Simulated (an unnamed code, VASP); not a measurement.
**Two plane-wave programs on HfH2**

```
Hf H
1.0
    -1.73071    1.73071    2.14480
     1.73071   -1.73071    2.14480
     1.73071    1.73071   -2.14480
Hf H
1 2
Cartesian
  0.0000 0.1038 0.0643
  1.7307 -0.1038 1.0081
  0.0000 1.7307 1.0724
```

Change from the starting cell: shortest bond scaled by 1.12, PAW files.

Alike in both runs: task electric field gradients; functional LDA; k mesh 11 × 11 × 11; occupations fermi-dirac, width 0.05 eV; no spin polarisation.

|  | VASP | unnamed code |
| --- | --- | --- |
| version | VASP 6.6.1 | unnamed code |
| potentials or method | VASP PAW LDA potentials, release 64 (Hf_pv, H) | PAW with the unnamed code's default frozen-core files, scalar-relativistic |
| plane-wave cutoff (eV) | 520 | 420 |
| valence electrons in the cell | 12 | 28 |

|  | VASP | unnamed code | unnamed code less VASP |
| --- | --- | --- | --- |
| pressure (GPa) | -3.1 | -3.1 | +0.06 |
| traceless stress, the component that is largest in VASP (GPa) | 1.07 | 1.07 | +0.006 |
| rms of the force components (eV/Å) | 0.539 | 0.531 | -0.0078 |
| size of Vzz on the site where it differs most (V/Å²) | 37.7 | 44.6 | +6.89 |

LDA's correlation is that of Perdew and Zunger in VASP and of Perdew and Wang (1992) in the unnamed code. Atom by atom the forces differ by 0.008 eV/Å (rms over components). VASP's potentials hold 12 valence electrons a cell and the unnamed code's 28, so a difference there can come from the potentials and not from the codes.

Spin-orbit coupling is off throughout.

Run times:

- unnamed code: 11 s of wall time on 1 thread of an AMD EPYC 9R45 (Zen 5), started by `dft run input.yaml --threads 1 --pin off --max-ram 3072MiB --backend cpu --events-out ev --progress --plain --runs-dir out`.

Each run was timed once on a host shared with other jobs, which can slow it. A run may also have computed things that aren't shown. The unnamed code was a development build. These times show the scale of the cost.
